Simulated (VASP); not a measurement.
A run of VASP 6.6.1:

File INCAR:

```
SYSTEM = W
  PREC = Accurate
  ENCUT = 500
  EDIFF = 1E-7
  ISMEAR = 0
  SIGMA = 0.1
  LREAL = .FALSE.
  LASPH = .TRUE.
  NELM = 120
  ALGO = Normal
  ISIF = 3
  LWAVE = .FALSE.
  LCHARG = .FALSE.
  GGA = CA
  IBRION = 2
  NSW = 100
  EDIFFG = -0.05
  GGA_COMPAT = .FALSE.
  NELMIN = 4
```

File KPOINTS:

```
Automatic mesh
0
G
  8 8 8
  0 0 0
```

File POSCAR:

```
W
1.0
   -1.5823450000      1.5823450000      1.5823450000
    1.5823450000     -1.5823450000      1.5823450000
    1.5823450000      1.5823450000     -1.5823450000
W
1
Direct
    0.0000000000      0.0000000000      0.0000000000
```

Potentials or basis: VASP PAW LDA potentials, release 64 (W_sv).

Launch:

```sh
$ cat potpaw_LDA.64/W_sv/POTCAR > POTCAR
$ mpirun -np 1 vasp_std > vasp.out
```

Hardware: 1 thread of Intel Xeon 8481C, on a shared host.

Task: How long does it take, and how much memory?

Result: Run time: 6.8 s on 1 thread of Intel Xeon 8481C, on a shared host, peak memory 0.13 GiB. Counts: scf iterations 26, k points 29, ion steps 3.
